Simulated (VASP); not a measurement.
# Ca2C (Fm-3m) in VASP: a series of runs

Aim: see how the results for Ca2C move with the level of theory and the settings. Levels: PBE-based screened hybrid with 50 % exact exchange, HSE06. Tasks: single point.

Everything below comes from runs of VASP 6.6.1. Logs are shortened: lines on timing, memory, paths and dates and some standing lists are left out, and cuts for length are marked.

### 1 The cell of the first run

The structure is cubic, space group Fm-3m (No. 225). The conventional cell has a = 6.257 Å, b = 6.257 Å, c = 6.257 Å, α = 90.00°, β = 90.00°, γ = 90.00°. C (site symmetry m-3m) has 8 Ca at 2.71 Å within 3.6 Å. Ca (site symmetry -43m) has 4 C at 2.71 Å and 6 Ca at 3.13 Å within 3.6 Å.

### 2 Single point, PBE-based screened hybrid with 50 % exact exchange

POSCAR

```
Ca2C
1.0
    0.0000000000      3.1285803947      3.1285803947
    3.1285803947      0.0000000000      3.1285803947
    3.1285803947      3.1285803947      0.0000000000
C Ca
1 2
Direct
    0.0000000000      0.0000000000      0.0000000000
    0.2500000000      0.2500000000      0.2500000000
    0.7500000000      0.7500000000      0.7500000000
```

INCAR.step1

```
  PREC = Accurate
  ENCUT = 520
  EDIFF = 1E-5
  ISMEAR = 0
  SIGMA = 0.01
  LREAL = F
  LASPH = T
  NELM = 60
  ALGO = Normal
  ISIF = 2
  LWAVE = T
  LCHARG = F
  NBANDS = 19
  GGA = PE
```

INCAR.step2

```
  PREC = Accurate
  ENCUT = 520
  EDIFF = 1E-6
  ISMEAR = 0
  SIGMA = 0.01
  LREAL = F
  LASPH = T
  NELM = 60
  ALGO = Normal
  ISIF = 2
  LWAVE = F
  LCHARG = F
  GGA = PE
  LHFCALC = T
  AEXX = 0.5
  HFSCREEN = 0.5
  PRECFOCK = Normal
  NBANDS = 19
  ISTART = 1
```

KPOINTS

```
Automatic mesh
0
Gamma
  4 4 4
```

Potentials or basis: VASP PAW PBE potentials, release 64 (C, Ca_sv).

Started as:

```bash
$ cat potpaw_PBE.64/C/POTCAR potpaw_PBE.64/Ca_sv/POTCAR > POTCAR
$ cp INCAR.step1 INCAR
$ mpirun -np 1 vasp_std > vasp.out
$ cp INCAR.step2 INCAR
$ mpirun -np 1 vasp_std > vasp.out
```

OUTCAR:

```text
PREC = Accurate
   ENCUT = 520
   EDIFF = 1E-6
   ISMEAR = 0
   LREAL = F
   LASPH = T
   NELM = 60
   ISIF = 2
   GGA = PE
   LHFCALC = T
   AEXX = 0.5
   HFSCREEN = 0.5
   PRECFOCK = Normal
   ISTART = 1

 ion  position               nearest neighbor table
   1  0.000  0.000  0.000-
   2  0.250  0.250  0.250-   3 3.13   3 3.13   3 3.13   3 3.13   3 3.13   3 3.13
   3  0.750  0.750  0.750-   2 3.13   2 3.13   2 3.13   2 3.13   2 3.13   2 3.13

  LATTYP: Found a face centered cubic cell.
 ALAT       =     6.2571607894

  Lattice vectors:

 A1 = (   0.0000000000,   3.1285803947,   3.1285803947)
 A2 = (   3.1285803947,   0.0000000000,   3.1285803947)
 A3 = (   3.1285803947,   3.1285803947,   0.0000000000)

Analysis of symmetry for initial positions (statically):
=====================================================================
 Subroutine PRICEL returns:
 Original cell was already a primitive cell.

 Routine SETGRP: Setting up the symmetry group for a
 face centered cubic supercell.

 Subroutine GETGRP returns: Found 48 space group operations
 (whereof 48 operations were pure point group operations)
 out of a pool of 48 trial point group operations.

The static configuration has the point symmetry O_h .

Analysis of symmetry for dynamics (positions and initial velocities):
=====================================================================
 Subroutine PRICEL returns:
 Original cell was already a primitive cell.

 Routine SETGRP: Setting up the symmetry group for a
 face centered cubic supercell.

 Subroutine GETGRP returns: Found 48 space group operations
 (whereof 48 operations were pure point group operations)
 out of a pool of 48 trial point group operations.

The dynamic configuration has the point symmetry O_h .

 Subroutine INISYM returns: Found 48 space group operations
 (whereof 48 operations are pure point group operations),
 and found     1 'primitive' translations

----------------------------------------------------------------------------------------

                                     Primitive cell

  volume of cell :      61.2452

  direct lattice vectors                    reciprocal lattice vectors
     0.000000000  3.128580395  3.128580395    -0.159816894  0.159816894  0.159816894
     3.128580395  0.000000000  3.128580395     0.159816894 -0.159816894  0.159816894
     3.128580395  3.128580395  0.000000000     0.159816894  0.159816894 -0.159816894

  length of vectors
     4.424480825  4.424480825  4.424480825     0.276810980  0.276810980  0.276810980

  position of ions in fractional coordinates (direct lattice)
     0.000000000  0.000000000  0.000000000
     0.250000000  0.250000000  0.250000000
     0.750000000  0.750000000  0.750000000

  ion indices of the primitive-cell ions
   primitive index   ion index
                 1           1
                 2           2
                 3           3

----------------------------------------------------------------------------------------

 KPOINTS: Automatic mesh

Automatic generation of k-mesh.
 Grid dimensions read from file:
 generate k-points for:    4    4    4

 Generating k-lattice:

  Cartesian coordinates                     Fractional coordinates (reciprocal lattice)
    -0.039954223  0.039954223  0.039954223     0.250000000  0.000000000  0.000000000
     0.039954223 -0.039954223  0.039954223     0.000000000  0.250000000  0.000000000
     0.039954223  0.039954223 -0.039954223     0.000000000  0.000000000  0.250000000

  Length of vectors
     0.069202745  0.069202745  0.069202745

  Shift w.r.t. Gamma in fractional coordinates (k-lattice)
     0.000000000  0.000000000  0.000000000

 Subroutine IBZKPT returns following result:
 ===========================================

 Found      8 irreducible k-points:

 Following reciprocal coordinates:
            Coordinates               Weight
  0.000000  0.000000  0.000000      1.000000
  0.250000  0.000000  0.000000      8.000000
  0.500000  0.000000  0.000000      4.000000
  0.250000  0.250000  0.000000      6.000000
  0.500000  0.250000  0.000000     24.000000
 -0.250000  0.250000  0.000000     12.000000
  0.500000  0.500000  0.000000      3.000000
 -0.250000  0.500000  0.250000      6.000000
   k-points           NKPTS =      8   k-points in BZ     NKDIM =     64   number of bands    NBANDS=     19
   number of dos      NEDOS =    301   number of ions     NIONS =      3
   total plane-waves  NPLWV =  46656
   dimension x,y,z NGX =    36 NGY =   36 NGZ =   36
   dimension x,y,z NGXF=    72 NGYF=   72 NGZF=   72
   ions per type =               1   2
   NGX,Y,Z   is equivalent  to a cutoff of  13.53, 13.53, 13.53 a.u.
   NGXF,Y,Z  is equivalent  to a cutoff of  27.05, 27.05, 27.05 a.u.
 SYSTEM =  unknown system
   PREC   = accura    normal or accurate (medium, high low for compatibility)
   ISTART =      1    job   : 0-new  1-cont  2-samecut
   ICHARG =      0    charge: 1-file 2-atom 10-const
   ISPIN  =      1    spin polarized calculation?
   LNONCOLLINEAR =      F non collinear calculations
   LSORBIT =      F    spin-orbit coupling
   LASPH  =      T    aspherical Exc in radial PAW
   ENCUT  =  520.0 eV  38.22 Ry    6.18 a.u.   8.23  8.23  8.23*2*pi/ulx,y,z
   NELM   =     60;   NELMIN=  2; NELMDL=  0     # of ELM steps
   EDIFF  = 0.1E-05   stopping-criterion for ELM
   LREAL  =      F    real-space projection
   EDIFFG = 0.1E-04   stopping-criterion for IOM
   NSW    =      0    number of steps for IOM
   IBRION =     -1    ionic relax: 0-MD 1-quasi-New 2-CG
   NFREE  =      0    steps in history (QN), initial steepest desc. (CG)
   ISIF   =      2    stress and relaxation
   ISYM   =      3    0-nonsym 1-usesym 2-fastsym
   POTIM  = 0.5000    time-step for ionic-motion
   TEBEG  =    0.0;   TEEND  =   0.0 temperature during run
   PSTRESS=    0.0 pullay stress
   NELECT =      24.0000    total number of electrons
   NUPDOWN=      -1.0000    fix difference up-down
   EMIN   =  10.00;   EMAX   =-10.00  energy-range for DOS
   EFERMI =   0.00;   METHOD = LEGACY
   ISMEAR =     0;   SIGMA  =   0.01  broadening in eV -4-tet -1-fermi 0-gaus
   EFERMI_NEDOS =   21; number of points for ismear=-14 and -15
   IALGO  =     38    algorithm
   IMIX   =      1    mixing-type and parameters
     AMIX     =   0.40;   BMIX     =  1.00
     AMIX_MAG =   1.60;   BMIX_MAG =  1.00
  volume/ion in A,a.u.               =      20.42       137.77
  Fermi-wavevector in a.u.,A,eV,Ry     =   1.197994  2.263880 19.526936  1.435189
  Thomas-Fermi vector in A             =   2.333894
   LORBIT       =      0    0 simple, 1 ext, 2 COOP (PROOUT), +10 PAW based schemes
   GGA     = PE    functional components
   LHFCALC =     T    Hartree Fock is set to
   PRECFOCK=normal    Normal, Fast or Accurate (Low or Medium for compatibility)
   ENCUT4O =  -1.0   cutoff for four orbital integrals eV
   NKREDX  =     1    reduce k-point grid by
   NKREDY  =     1    reduce k-point grid by
   NKREDZ  =     1    reduce k-point grid by
   AEXX    =    0.5000 exact exchange contribution
   HFSCREEN=    0.5000 screening length (either q_TF or 0.3 A-1)
   HFSCREENC=   0.5000 screening length for correlation (either q_TF or 0.3 A-1)
   ENCUTFOCK=  -1.0 apply spherical cutoff to Coloumb kernel
   IVDW    =     0    specifies the selected vdW correction
   LEPSILON=     F    determine dielectric tensor
   LRPA    =     F    only Hartree local field effects (RPA)
 non-spin polarized calculation
 Gauss-broadening in eV      SIGMA  =   0.01
  energy-cutoff  :      520.00
  volume of cell :       61.25
 maximum number of plane-waves:      1676
 NGX is ok and might be reduce to    36

 number of electron      24.0000003 magnetization

 Free energy of the ion-electron system (eV)
  ---------------------------------------------------
  ext. energy  EPLUGINS =         0.00000000
  ---------------------------------------------------
  free energy    TOTEN  =       -13.07128857 eV

  energy without entropy =      -13.07128857  energy(sigma->0) =      -13.07128857

 E-fermi :   3.0084     XC(G=0):  -7.0972

 val. band max:        2.9316345813   @ k =   0.5000   0.5000   0.0000
 cond. band min:       3.6665288775   @ k =   0.5000   0.5000   0.0000
 fundamental gap:      0.7348942962
 Fermi energy:         3.0084171926

 k-point     1 :       0.0000    0.0000    0.0000
  band No.  band energies     occupation
      1     -42.8504      2.00000
      2     -42.6329      2.00000
      3     -21.2251      2.00000
      4     -21.2251      2.00000
      5     -21.2251      2.00000
      6     -20.7838      2.00000
[... 11 lines left out ...]
     18      10.1748      0.00000
     19      11.5599      0.00000

 k-point     2 :       0.2500    0.0000    0.0000
  band No.  band energies     occupation
      1     -42.8168      2.00000
      2     -42.6630      2.00000
      3     -21.1929      2.00000
      4     -21.1685      2.00000
      5     -21.1685      2.00000
      6     -20.8898      2.00000
[... 11 lines left out ...]
     18       9.6458      0.00000
     19      10.5328      0.00000

 k-point     3 :       0.5000    0.0000    0.0000
  band No.  band energies     occupation
      1     -42.7383      2.00000
      2     -42.7382      2.00000
      3     -21.0963      2.00000
      4     -21.0586      2.00000
      5     -21.0272      2.00000
      6     -21.0272      2.00000
[... 11 lines left out ...]
     18       8.9842      0.00000
     19       9.0957      0.00000

 k-point     4 :       0.2500    0.2500    0.0000
  band No.  band energies     occupation
      1     -42.8117      2.00000
      2     -42.6667      2.00000
      3     -21.2805      2.00000
      4     -21.2805      2.00000
      5     -21.1378      2.00000
      6     -20.9498      2.00000
[... 11 lines left out ...]
     18       9.0823      0.00000
     19       9.9112      0.00000

 k-point     5 :       0.5000    0.2500    0.0000
  band No.  band energies     occupation
      1     -42.7629      2.00000
      2     -42.7117      2.00000
      3     -21.3435      2.00000
      4     -21.2594      2.00000
      5     -21.2414      2.00000
      6     -20.8232      2.00000
[... 11 lines left out ...]
     18       9.4974      0.00000
     19      10.0515      0.00000

 k-point     6 :      -0.2500    0.2500    0.0000
  band No.  band energies     occupation
      1     -42.7743      2.00000
      2     -42.7018      2.00000
      3     -21.3443      2.00000
      4     -21.1074      2.00000
      5     -21.0636      2.00000
      6     -21.0077      2.00000
[... 11 lines left out ...]
     18       9.2801      0.00000
     19       9.5726      0.00000

 k-point     7 :       0.5000    0.5000    0.0000
  band No.  band energies     occupation
      1     -42.7726      2.00000
      2     -42.7002      2.00000
      3     -21.4731      2.00000
      4     -21.3349      2.00000
      5     -21.3349      2.00000
      6     -20.7199      2.00000
[... 11 lines left out ...]
     18       9.7115      0.00000
     19       9.7115      0.00000

 k-point     8 :      -0.2500    0.5000    0.2500
  band No.  band energies     occupation
      1     -42.7366      2.00000
      2     -42.7366      2.00000
      3     -21.4234      2.00000
      4     -21.3857      2.00000
      5     -21.0341      2.00000
      6     -21.0341      2.00000
[... 11 lines left out ...]
     18       8.8179      0.00000
     19      10.5041      0.00000

------------------------ aborting loop because EDIFF is reached ----------------------------------------

  FORCE on cell =-STRESS in cart. coord.  units (eV):
  Direction    XX          YY          ZZ          XY          YZ          ZX
  --------------------------------------------------------------------------------------
  -------------------------------------------------------------------------------------
  Total        0.2502746      0.2502746      0.2502746      0.0000000      0.0000000      0.0000000
  in kB        6.5471974      6.5471974      6.5471974      0.0000000      0.0000000      0.0000000
  external PRESSURE =       6.5471974 kB  Pullay stress =       0.0000000 kB

 VOLUME and BASIS-vectors are now :
 -----------------------------------------------------------------------------
  energy-cutoff  :      520.00
  volume of cell :       61.25
      direct lattice vectors                 reciprocal lattice vectors
     0.000000000  3.128580395  3.128580395    -0.159816894  0.159816894  0.159816894
     3.128580395  0.000000000  3.128580395     0.159816894 -0.159816894  0.159816894
     3.128580395  3.128580395  0.000000000     0.159816894  0.159816894 -0.159816894

 POSITION                                       TOTAL-FORCE (eV/Angst)
 -----------------------------------------------------------------------------------
      0.00000      0.00000      0.00000         0.000000      0.000000      0.000000
      1.56429      1.56429      1.56429        -0.000000      0.000000     -0.000000
      4.69287      4.69287      4.69287        -0.000000     -0.000000      0.000000
 -----------------------------------------------------------------------------------
    total drift:                                0.000001      0.000002      0.000001

  FREE ENERGIE OF THE ION-ELECTRON SYSTEM (eV)
  ---------------------------------------------------
  free  energy   TOTEN  =       -13.0712885668 eV

  energy  without entropy=      -13.0712885668  energy(sigma->0) =      -13.07128857
```

Wall time 23 min (1 thread of Intel Xeon Platinum 8259CL at 2.50GHz (Skylake/Cascade Lake), shared host); peak memory 0.32 GiB.

Results:

```
Free energy            : -13.0713 eV
Pressure               : 0.7 GPa
Band gap on the k mesh : 0.73 eV
```

Caveat: the k points lie up to 0.43 Å⁻¹ apart; the structure was generated, so it needn't be the stable form of Ca2C; the PAW data sets were made with another functional, which shifts forces and pressure a little. A k mesh can miss the band edges.

### 3 Single point, HSE06

POSCAR is that of step 2.

INCAR.step1

```
ALGO = Normal
EDIFF = 1E-5
ENCUT = 520
GGA = PE
ISIF = 2
ISMEAR = 0
LASPH = True
LCHARG = False
LREAL = False
LWAVE = True
NBANDS = 19
NELM = 60
PREC = Accurate
SIGMA = 0.01
```

INCAR.step2

```
ALGO = Normal
EDIFF = 1E-6
ENCUT = 520
GGA = PE
HFSCREEN = 0.2079
ISIF = 2
ISMEAR = 0
ISTART = 1
LASPH = True
LCHARG = False
LHFCALC = True
LREAL = False
LWAVE = False
NBANDS = 19
NELM = 60
PREC = Accurate
PRECFOCK = Normal
SIGMA = 0.01
```

KPOINTS

```
k-points
0
Gamma
  4 4 4
```

Potentials or basis: VASP PAW PBE potentials, release 64 (C, Ca_sv).

Started as:

```bash
$ cat potpaw_PBE.64/C/POTCAR potpaw_PBE.64/Ca_sv/POTCAR > POTCAR
$ cp INCAR.step1 INCAR
$ mpirun -np 1 vasp_std > vasp.out
$ cp INCAR.step2 INCAR
$ mpirun -np 1 vasp_std > vasp.out
```

Run time: 19 min. Hardware: 1 thread of Intel Xeon Platinum 8259CL at 2.50GHz (Skylake/Cascade Lake), shared host; peak memory 0.32 GiB.

The run converged. Its results:

- Free energy: -13.0796 eV
- Pressure: 0.6 GPa
- Band gap on the k mesh: 0.82 eV

Levels at points of the mesh, in eV from the valence-band top:
```
           k point  band 10  band 11  band 12  band 13  band 14  band 15
(0.00, 0.00, 0.00)    -1.07    -1.07    -1.07     1.40     3.02     3.02
(0.50, 0.00, 0.00)    -2.17    -0.39    -0.39     3.74     4.07     4.07
(0.50, 0.50, 0.00)    -2.18     0.00     0.00     0.82     3.57     4.02
```

Caveat: the k points lie up to 0.43 Å⁻¹ apart; the structure was generated, so it needn't be the stable form of Ca2C; the PAW data sets were made with another functional, which shifts forces and pressure a little.
